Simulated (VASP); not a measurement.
Runs of VASP 6.6.1 on AlN. The structure is that of space group P6_3mc (No. 186), or close to it. The cells are those of the table. 

```tsv
cell	gap on the mesh (eV)	pressure (GPa)	largest force (eV/Å)
a = 3.093, b = 3.093, c = 5.047 Å, angles 90.0, 90.0, 120.0°, 4 atoms	4.27	3.5	0.10
a = 3.073, b = 3.073, c = 5.113 Å, angles 90.0, 90.0, 120.0°, 4 atoms	(a)	(b)	0.29
a = 3.053, b = 3.053, c = 5.178 Å, angles 90.0, 90.0, 120.0°, 4 atoms	4.20	(c)	0.44
a = 3.156, b = 3.156, c = 4.847 Å, angles 90.0, 90.0, 120.0°, 4 atoms	4.11	3.6	0.73
```

Alike in all rows: task single point; level PBE; potentials or basis VASP PAW PBE potentials, release 64 (Al, N); no spin polarisation; k mesh 7 × 7 × 4; cutoff (eV) 600; smearing fermi-dirac 0.05 eV.

Problem. Estimate the missing entries.

Solution. (a) 4.29; (b) 3.9; (c) 4.5.

Caveats: the stress differs along the axes, from -1 to 6 GPa (at least some runs); the stress differs along the axes, from -6 to 9 GPa (at least some runs); the stress differs along the axes, from -10 to 12 GPa (at least some runs); the stress differs along the axes, from -3 to 16 GPa (at least some runs).

Run times: 4 timed runs behind this (PBE single point; inputs of 4 atoms) needed 6.2 to 22 s of wall time each, on one MPI rank of Intel Xeon (Emerald Rapids) or Intel Xeon 8481C. Launch command: `mpirun -np 1 vasp_std > vasp.out`. The hosts were shared, so the times are rough.
